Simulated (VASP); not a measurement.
# GaP in VASP: a series of runs

Runs on GaP. Level: r2SCAN. Tasks: single point.

Everything below comes from runs of VASP 6.6.1. Logs are shortened: lines on timing, memory, paths and dates and some standing lists are left out, and cuts for length are marked.

### Step 1. The cell of the first run

Symmetry: F-43m, No. 216, cubic system. The conventional cell has a = 5.478 Å, b = 5.478 Å, c = 5.478 Å, α = 90.00°, β = 90.00°, γ = 90.00°. Ga (site symmetry -43m) has 4 P at 2.37 Å within 3.1 Å. P (site symmetry -43m) has 4 Ga at 2.37 Å within 3.1 Å.

### Step 2. Single point, r2SCAN

The input, POSCAR:

```
GaP
1.0
    0.0000000000      2.7388762500      2.7388762500
    2.7388762500      0.0000000000      2.7388762500
    2.7388762500      2.7388762500      0.0000000000
Ga P
1 1
Direct
    0.0000000000      0.0000000000      0.0000000000
    0.7500000000      0.7500000000      0.7500000000
```

The input, INCAR.step1:

```
SYSTEM = GaP
PREC = Accurate
ENCUT = 550
ISMEAR = 0
SIGMA = 0.01
LREAL = .FALSE.
LASPH = .TRUE.
NELM = 120
NBANDS = 16
GGA = PE
ALGO = Normal
EDIFF = 1E-5
LWAVE = .TRUE.
LCHARG = .FALSE.
GGA_COMPAT = .FALSE.
```

The input, INCAR.step2:

```
SYSTEM = GaP
PREC = Accurate
ENCUT = 550
EDIFF = 1E-6
ISMEAR = 0
SIGMA = 0.01
LREAL = .FALSE.
LASPH = .TRUE.
NELM = 120
ALGO = Normal
ISIF = 2
LWAVE = .FALSE.
LCHARG = .FALSE.
METAGGA = R2SCAN
LMIXTAU = .TRUE.
NBANDS = 16
ISTART = 1
GGA_COMPAT = .FALSE.
```

The input, KPOINTS:

```
regular mesh
0
G
  8 8 8
  0 0 0
```

Potentials or basis: VASP PAW PBE potentials, release 64 (Ga_d, P).

Launch:

```console
$ cat potpaw_PBE.64/Ga_d/POTCAR potpaw_PBE.64/P/POTCAR > POTCAR
$ cp INCAR.step1 INCAR
$ mpirun -np 1 vasp_std > vasp.out
$ cp INCAR.step2 INCAR
$ mpirun -np 1 vasp_std > vasp.out
```

OUTCAR:

```text
SYSTEM = GaP
   PREC = Accurate
   ENCUT = 550
   EDIFF = 1E-6
   ISMEAR = 0
   LREAL = .FALSE.
   LASPH = .TRUE.
   NELM = 120
   ISIF = 2
   METAGGA = R2SCAN
   ISTART = 1

 ion  position               nearest neighbor table
   1  0.000  0.000  0.000-   2 2.37   2 2.37   2 2.37   2 2.37
   2  0.750  0.750  0.750-   1 2.37   1 2.37   1 2.37   1 2.37

  LATTYP: Found a face centered cubic cell.
 ALAT       =     5.4777525000

  Lattice vectors:

 A1 = (   0.0000000000,   2.7388762500,   2.7388762500)
 A2 = (   2.7388762500,   0.0000000000,   2.7388762500)
 A3 = (   2.7388762500,   2.7388762500,   0.0000000000)

Analysis of symmetry for initial positions (statically):
=====================================================================
 Subroutine PRICEL returns:
 Original cell was already a primitive cell.

 Routine SETGRP: Setting up the symmetry group for a
 face centered cubic supercell.

 Subroutine GETGRP returns: Found 24 space group operations
 (whereof 24 operations were pure point group operations)
 out of a pool of 48 trial point group operations.

The static configuration has the point symmetry T_d .

Analysis of symmetry for dynamics (positions and initial velocities):
=====================================================================
 Subroutine PRICEL returns:
 Original cell was already a primitive cell.

 Routine SETGRP: Setting up the symmetry group for a
 face centered cubic supercell.

 Subroutine GETGRP returns: Found 24 space group operations
 (whereof 24 operations were pure point group operations)
 out of a pool of 48 trial point group operations.

The dynamic configuration has the point symmetry T_d .

 Subroutine INISYM returns: Found 24 space group operations
 (whereof 24 operations are pure point group operations),
 and found     1 'primitive' translations

----------------------------------------------------------------------------------------

                                     Primitive cell

  volume of cell :      41.0910

  direct lattice vectors                    reciprocal lattice vectors
     0.000000000  2.738876250  2.738876250    -0.182556623  0.182556623  0.182556623
     2.738876250  0.000000000  2.738876250     0.182556623 -0.182556623  0.182556623
     2.738876250  2.738876250  0.000000000     0.182556623  0.182556623 -0.182556623

  length of vectors
     3.873355938  3.873355938  3.873355938     0.316197347  0.316197347  0.316197347

  position of ions in fractional coordinates (direct lattice)
     0.000000000  0.000000000  0.000000000
     0.750000000  0.750000000  0.750000000

  ion indices of the primitive-cell ions
   primitive index   ion index
                 1           1
                 2           2

----------------------------------------------------------------------------------------

 KPOINTS: regular mesh

Automatic generation of k-mesh.
 Grid dimensions read from file:
 generate k-points for:    8    8    8

 Generating k-lattice:

  Cartesian coordinates                     Fractional coordinates (reciprocal lattice)
    -0.022819578  0.022819578  0.022819578     0.125000000  0.000000000  0.000000000
     0.022819578 -0.022819578  0.022819578     0.000000000  0.125000000  0.000000000
     0.022819578  0.022819578 -0.022819578     0.000000000  0.000000000  0.125000000

  Length of vectors
     0.039524668  0.039524668  0.039524668

  Shift w.r.t. Gamma in fractional coordinates (k-lattice)
     0.000000000  0.000000000  0.000000000

 Subroutine IBZKPT returns following result:
 ===========================================

 Found     29 irreducible k-points:

 Following reciprocal coordinates:
            Coordinates               Weight
  0.000000  0.000000  0.000000      1.000000
  0.125000  0.000000  0.000000      8.000000
  0.250000  0.000000  0.000000      8.000000
  0.375000  0.000000  0.000000      8.000000
  0.500000  0.000000  0.000000      4.000000
  0.125000  0.125000  0.000000      6.000000
[... 16 lines left out ...]
  0.500000  0.250000  0.125000     48.000000
 -0.375000  0.250000  0.125000     24.000000
 [... further k-points ...]
   k-points           NKPTS =     29   k-points in BZ     NKDIM =     29   number of bands    NBANDS=     16
   number of dos      NEDOS =    301   number of ions     NIONS =      2
   total plane-waves  NPLWV =  27000
   dimension x,y,z NGX =    30 NGY =   30 NGZ =   30
   dimension x,y,z NGXF=    60 NGYF=   60 NGZF=   60
   ions per type =               1   1
   NGX,Y,Z   is equivalent  to a cutoff of  12.88, 12.88, 12.88 a.u.
   NGXF,Y,Z  is equivalent  to a cutoff of  25.75, 25.75, 25.75 a.u.
 SYSTEM =  GaP
   PREC   = accura    normal or accurate (medium, high low for compatibility)
   ISTART =      1    job   : 0-new  1-cont  2-samecut
   ICHARG =      0    charge: 1-file 2-atom 10-const
   ISPIN  =      1    spin polarized calculation?
   LNONCOLLINEAR =      F non collinear calculations
   LSORBIT =      F    spin-orbit coupling
[... 21 lines left out ...]
   LORBIT       =      0    0 simple, 1 ext, 2 COOP (PROOUT), +10 PAW based schemes
   METAGGA = R2SCAN    functional components
   LHFCALC =     F    Hartree Fock is set to
   AEXX    =    0.0000 exact exchange contribution
   IVDW    =     0    specifies the selected vdW correction
   LEPSILON=     F    determine dielectric tensor
   LRPA    =     F    only Hartree local field effects (RPA)
 non-spin polarized calculation
 Gauss-broadening in eV      SIGMA  =   0.01
  energy-cutoff  :      550.00
  volume of cell :       41.09
 maximum number of plane-waves:      1243
 NGX is ok and might be reduce to    30
   NGX = 15   NGY = 15   NGZ = 15

 number of electron      17.9999994 magnetization

 Free energy of the ion-electron system (eV)
  ---------------------------------------------------
  ext. energy  EPLUGINS =         0.00000000
  ---------------------------------------------------
  free energy    TOTEN  =       -21.46049289 eV

  energy without entropy =      -21.46049289  energy(sigma->0) =      -21.46049289

 E-fermi :   4.3716     XC(G=0): -10.4759

 val. band max:        4.3093641657   @ k =   0.0000   0.0000   0.0000
 cond. band min:       6.2338008708   @ k =   0.3750   0.3750   0.0000
 fundamental gap:      1.9244367051
 Fermi energy:         4.3716228748

 k-point     1 :       0.0000    0.0000    0.0000
  band No.  band energies     occupation
      1     -10.6562      2.00000
      2     -10.6562      2.00000
      3     -10.6562      2.00000
      4     -10.5472      2.00000
      5     -10.5472      2.00000
      6      -8.5969      2.00000
[... 8 lines left out ...]
     15      14.5630      0.00000
     16      14.5630      0.00000

 k-point     2 :       0.1250    0.0000    0.0000
  band No.  band energies     occupation
      1     -10.6712      2.00000
      2     -10.6514      2.00000
      3     -10.6514      2.00000
      4     -10.5472      2.00000
      5     -10.5472      2.00000
      6      -8.3877      2.00000
[... 8 lines left out ...]
     15      13.9440      0.00000
     16      14.6025      0.00000

 k-point     3 :       0.2500    0.0000    0.0000
  band No.  band energies     occupation
      1     -10.7037      2.00000
      2     -10.6410      2.00000
      3     -10.6410      2.00000
      4     -10.5460      2.00000
      5     -10.5460      2.00000
      6      -7.7974      2.00000
[... 8 lines left out ...]
     15      13.7685      0.00000
     16      14.8207      0.00000

 k-point     4 :       0.3750    0.0000    0.0000
  band No.  band energies     occupation
      1     -10.7324      2.00000
      2     -10.6327      2.00000
      3     -10.6327      2.00000
      4     -10.5424      2.00000
      5     -10.5424      2.00000
      6      -6.9806      2.00000
[... 8 lines left out ...]
     15      15.0180      0.00000
     16      15.0180      0.00000
[... 324 lines left out ...]
 k-point    22 :       0.3750    0.2500    0.1250
  band No.  band energies     occupation
      1     -10.7284      2.00000
      2     -10.6286      2.00000
      3     -10.6246      2.00000
      4     -10.5578      2.00000
      5     -10.5381      2.00000
      6      -7.2966      2.00000
[... 8 lines left out ...]
     15      16.0028      0.00000
     16      17.3805      0.00000

 k-point    23 :       0.5000    0.2500    0.1250
  band No.  band energies     occupation
      1     -10.7451      2.00000
      2     -10.6240      2.00000
      3     -10.6152      2.00000
      4     -10.5558      2.00000
      5     -10.5382      2.00000
      6      -6.5293      2.00000
[... 8 lines left out ...]
     15      16.4540      0.00000
     16      17.7818      0.00000

 k-point    24 :      -0.3750    0.2500    0.1250
  band No.  band energies     occupation
      1     -10.7512      2.00000
      2     -10.6231      2.00000
      3     -10.6118      2.00000
      4     -10.5524      2.00000
      5     -10.5399      2.00000
      6      -6.0721      2.00000
[... 8 lines left out ...]
     15      16.9217      0.00000
     16      17.4675      0.00000

 [... further k-points ...]

------------------------ aborting loop because EDIFF is reached ----------------------------------------

  FORCE on cell =-STRESS in cart. coord.  units (eV):
  Direction    XX          YY          ZZ          XY          YZ          ZX
  --------------------------------------------------------------------------------------
  -------------------------------------------------------------------------------------
  Total       -0.3322761     -0.3322761     -0.3322761      0.0000000      0.0000000     -0.0000000
  in kB      -12.9557489    -12.9557489    -12.9557489      0.0000000      0.0000000     -0.0000000
  external PRESSURE =     -12.9557489 kB  Pullay stress =       0.0000000 kB

 VOLUME and BASIS-vectors are now :
 -----------------------------------------------------------------------------
  energy-cutoff  :      550.00
  volume of cell :       41.09
      direct lattice vectors                 reciprocal lattice vectors
     0.000000000  2.738876250  2.738876250    -0.182556623  0.182556623  0.182556623
     2.738876250  0.000000000  2.738876250     0.182556623 -0.182556623  0.182556623
     2.738876250  2.738876250  0.000000000     0.182556623  0.182556623 -0.182556623

 POSITION                                       TOTAL-FORCE (eV/Angst)
 -----------------------------------------------------------------------------------
      0.00000      0.00000      0.00000         0.000000      0.000000     -0.000000
      4.10831      4.10831      4.10831        -0.000000     -0.000000      0.000000
 -----------------------------------------------------------------------------------
    total drift:                                0.000002      0.000002      0.000002

  FREE ENERGIE OF THE ION-ELECTRON SYSTEM (eV)
  ---------------------------------------------------
  free  energy   TOTEN  =       -21.4604928874 eV

  energy  without entropy=      -21.4604928874  energy(sigma->0) =      -21.46049289
```

It took 1.9 min on 1 thread of Intel Xeon 8481C, shared host; peak memory 0.18 GiB.

What came out:

```
Free energy            : -21.4605 eV
Pressure               : -1.3 GPa
Band gap on the k mesh : 1.92 eV (least direct gap 2.21 eV)
```

Levels at points of the mesh, in eV from the valence-band top:
```tsv
k point	band 7	band 8	band 9	band 10	band 11	band 12
(0.00, 0.00, 0.00)	0.00	0.00	0.00	2.21	4.19	4.19
(0.50, 0.00, 0.00)	-6.76	-1.15	-1.15	1.99	5.06	5.06
(0.50, 0.50, 0.00)	-6.88	-2.75	-2.75	1.94	2.11	11.24
```

Caveat: the PAW data sets were made with another functional, which shifts forces and pressure a little. r2SCAN opens gaps a little over a GGA but as a rule still falls short of measured ones.

### Step 3. Single point, r2SCAN (atom 1 moved by [-0.01, -0.01, -0.01] A)

The input, POSCAR:

```
GaP
1.0
    0.0000000000      2.7252500000      2.7252500000
    2.7252500000      0.0000000000      2.7252500000
    2.7252500000      2.7252500000      0.0000000000
Ga P
1 1
Direct
   -0.0018346941     -0.0018346941     -0.0018346941
    0.7500000000      0.7500000000      0.7500000000
```

The input, INCAR.step1:

```
SYSTEM = GaP
PREC = Accurate
ENCUT = 550
ISMEAR = 0
SIGMA = 0.01
LREAL = .False.
LASPH = .True.
NELM = 120
NBANDS = 16
GGA = PE
ALGO = Normal
EDIFF = 1E-5
LWAVE = .True.
LCHARG = .False.
GGA_COMPAT = .False.
```

The input, INCAR.step2:

```
SYSTEM = GaP
PREC = Accurate
ENCUT = 550
EDIFF = 1E-6
ISMEAR = 0
SIGMA = 0.01
LREAL = .False.
LASPH = .True.
NELM = 120
ALGO = Normal
ISIF = 2
LWAVE = .False.
LCHARG = .False.
METAGGA = R2SCAN
LMIXTAU = .True.
NBANDS = 16
ISTART = 1
GGA_COMPAT = .False.
```

The input, KPOINTS:

```
Automatic mesh
0
Gamma
  8 8 8
  0 0 0
```

Potentials or basis: VASP PAW PBE potentials, release 64 (Ga_d, P).

Launch:

```console
$ cat potpaw_PBE.64/Ga_d/POTCAR potpaw_PBE.64/P/POTCAR > POTCAR
$ cp INCAR.step1 INCAR
$ mpirun -np 1 vasp_std > vasp.out
$ cp INCAR.step2 INCAR
$ mpirun -np 1 vasp_std > vasp.out
```

It took 3.5 min on 1 thread of Intel Xeon (Emerald Rapids), shared host; peak memory 0.2 GiB.

Results (log left out):

| Property | Result |
| --- | --- |
| Free energy | -21.4615 eV |
| Pressure | 0.0 GPa |
| Largest force | 0.181 eV/Å |
| Band gap on the k mesh | 1.87 eV (least direct gap 2.31 eV) |

Forces in eV/Å, atoms in the order of the input:
```
Ga   0.104  0.104  0.104
P   -0.104 -0.104 -0.104
```

Stress tensor (GPa, compression positive):
```
0.00 0.31 0.31
0.31 0.00 0.31
0.31 0.31 0.00
```

Levels at points of the mesh, in eV from the valence-band top:
```tsv
k point	band 5	band 6	band 7	band 8	band 9	band 10	band 11	band 12	band 13	band 14
(0.00, 0.00, 0.00)	-14.91	-13.05	-0.10	0.00	0.00	2.31	4.14	4.14	4.20	9.43
(0.50, 0.00, 0.00)	-14.90	-10.90	-6.85	-1.25	-1.16	2.00	4.95	5.08	8.79	11.62
(0.50, 0.50, 0.50)	-14.90	-10.87	-6.94	-1.19	-1.19	2.04	5.05	5.05	8.82	11.57
(0.50, 0.50, 0.00)	-14.88	-9.96	-6.99	-2.84	-2.82	1.88	2.07	11.31	11.33	11.98
```

Caveat: the cell differs from its parent crystal (atom 1 moved by [-0.01, -0.01, -0.01] A); the PAW data sets were made with another functional, which shifts forces and pressure a little.

### Step 4. Single point, r2SCAN (z stretched by -0.5 %, x and y held)

The input, POSCAR:

```
GaP
1.0
    0.0000000000      2.7252500000      2.7116237500
    2.7252500000      0.0000000000      2.7116237500
    2.7252500000      2.7252500000      0.0000000000
Ga P
1 1
Direct
    0.0000000000      0.0000000000      0.0000000000
    0.7500000000      0.7500000000      0.7500000000
```

The input, INCAR.step1:

```
PREC     = Accurate       # precision mode
ENCUT    = 550            # plane-wave cutoff, eV
ISMEAR   = 0              # smearing method
SIGMA    = 0.01           # smearing width, eV
LREAL    = False          # projectors in reciprocal space
LASPH    = True           # aspherical terms in the spheres
NELM     = 120            # most SCF steps
NBANDS   = 16             # bands
GGA      = PE             # functional
ALGO     = Normal         # electronic algorithm
EDIFF    = 1E-5           # SCF threshold, eV
LWAVE    = True           # write WAVECAR
LCHARG   = False          # write CHGCAR
GGA_COMPAT= False
```

The input, INCAR.step2:

```
PREC     = Accurate       # precision mode
ENCUT    = 550            # plane-wave cutoff, eV
EDIFF    = 1E-6           # SCF threshold, eV
ISMEAR   = 0              # smearing method
SIGMA    = 0.01           # smearing width, eV
LREAL    = False          # projectors in reciprocal space
LASPH    = True           # aspherical terms in the spheres
NELM     = 120            # most SCF steps
ALGO     = Normal         # electronic algorithm
ISIF     = 2              # what is computed and relaxed
LWAVE    = False          # write WAVECAR
LCHARG   = False          # write CHGCAR
METAGGA  = R2SCAN         # meta-GGA
LMIXTAU  = True         
NBANDS   = 16             # bands
ISTART   = 1            
GGA_COMPAT= False
```

The input, KPOINTS:

```
regular mesh
0
Gamma
  8 8 8
```

Launch:

```console
$ cat potpaw_PBE.64/Ga_d/POTCAR potpaw_PBE.64/P/POTCAR > POTCAR
$ cp INCAR.step1 INCAR
$ mpirun -np 1 vasp_std > vasp.out
$ cp INCAR.step2 INCAR
$ mpirun -np 1 vasp_std > vasp.out
```

It took 3.2 min on 1 thread of Intel Xeon 8481C, shared host; peak memory 0.19 GiB.

The run converged. Its results:

| Property | Result |
| --- | --- |
| Free energy | -21.4626 eV |
| Pressure | 0.4 GPa |
| Band gap on the k mesh | 1.84 eV (least direct gap 2.37 eV) |

Stress tensor (GPa, compression positive):
```
0.29 0.00 0.00
0.00 0.29 0.00
0.00 0.00 0.69
```

Levels at points of the mesh, in eV from the valence-band top:
```
           k point  band 7  band 8  band 9  band 10  band 11  band 12
(0.00, 0.00, 0.00)   -0.03   -0.03    0.00     2.37     4.16     4.17
(0.50, 0.00, 0.00)   -6.89   -1.22   -1.17     2.04     5.02     5.06
(0.50, 0.50, 0.00)   -6.98   -2.86   -2.86     1.86     2.04    11.37
(0.50, 0.00, 0.50)   -7.01   -2.83   -2.82     1.90     2.09    11.37
```

Caveat: the cell differs from its parent crystal (z stretched by -0.5 %, x and y held); the PAW data sets were made with another functional, which shifts forces and pressure a little. A k mesh can miss the band edges.

### Step 5. Single point, r2SCAN

This run uses another cell than the first one, of 19.94 Å³/atom.

The input, POSCAR:

```
GaP
1.0
    0.0000000000      2.7116237500      2.7116237500
    2.7116237500      0.0000000000      2.7116237500
    2.7116237500      2.7116237500      0.0000000000
Ga P
1 1
Direct
    0.0000000000      0.0000000000      0.0000000000
    0.7500000000      0.7500000000      0.7500000000
```

The input, INCAR.step1:

```
  PREC = Accurate
  ENCUT = 550
  ISMEAR = 0
  SIGMA = 0.01
  LREAL = F
  LASPH = T
  NELM = 120
  NBANDS = 16
  GGA = PE
  ALGO = Normal
  EDIFF = 1E-5
  LWAVE = T
  LCHARG = F
  GGA_COMPAT = F
```

The input, INCAR.step2:

```
  PREC = Accurate
  ENCUT = 550
  EDIFF = 1E-6
  ISMEAR = 0
  SIGMA = 0.01
  LREAL = F
  LASPH = T
  NELM = 120
  ALGO = Normal
  ISIF = 2
  LWAVE = F
  LCHARG = F
  METAGGA = R2SCAN
  LMIXTAU = T
  NBANDS = 16
  ISTART = 1
  GGA_COMPAT = F
```

The input, KPOINTS:

```
Automatic mesh
0
Gamma
  8 8 8
```

Launch:

```console
$ cat potpaw_PBE.64/Ga_d/POTCAR potpaw_PBE.64/P/POTCAR > POTCAR
$ cp INCAR.step1 INCAR
$ mpirun -np 1 vasp_std > vasp.out
$ cp INCAR.step2 INCAR
$ mpirun -np 1 vasp_std > vasp.out
```

Wall time 82 s (1 thread of Intel Xeon 8481C, shared host); peak memory 0.18 GiB.

The run converged. Its results:

- Free energy: -21.4605 eV
- Pressure: 1.3 GPa
- Band gap on the k mesh: 1.88 eV (least direct gap 2.48 eV)

Levels at points of the mesh, in eV from the valence-band top:
| k point | band 6 | band 7 | band 8 | band 9 | band 10 | band 11 | band 12 | band 13 |
| --- | --- | --- | --- | --- | --- | --- | --- | --- |
| (0.00, 0.00, 0.00) | -13.14 | 0.00 | 0.00 | 0.00 | 2.48 | 4.19 | 4.19 | 4.19 |
| (0.50, 0.00, 0.00) | -10.93 | -6.94 | -1.19 | -1.19 | 2.09 | 5.05 | 5.05 | 8.87 |
| (0.50, 0.50, 0.00) | -9.97 | -7.03 | -2.85 | -2.85 | 1.88 | 2.09 | 11.47 | 11.47 |

Caveat: the PAW data sets were made with another functional, which shifts forces and pressure a little. A k mesh can miss the band edges.

### Step 6. Overview

```csv
cell,gap on the mesh (eV),pressure (GPa)
"a = 3.873 Å, angles 60.0°, 2 atoms, atomic positions A",1.92,-1.3
"a = 3.854 Å, angles 60.0°, 2 atoms, atomic positions B",1.87,0.0
"a = 3.844, b = 3.844, c = 3.854 Å, angles 59.9, 59.9, 60.2°, 2 atoms, atomic positions A",1.84,0.4
"a = 3.835 Å, angles 60.0°, 2 atoms, atomic positions A",1.88,1.3
```

Alike in all rows: task single point; level r2SCAN; potentials or basis VASP PAW PBE potentials, release 64 (Ga_d, P); no spin polarisation; k mesh 8 × 8 × 8; cutoff (eV) 550; smearing gaussian 0.01 eV.

Caveats: the PAW data sets were made with another functional, which shifts forces and pressure a little.

Absolute energies hang on the potentials; compare differences alone.
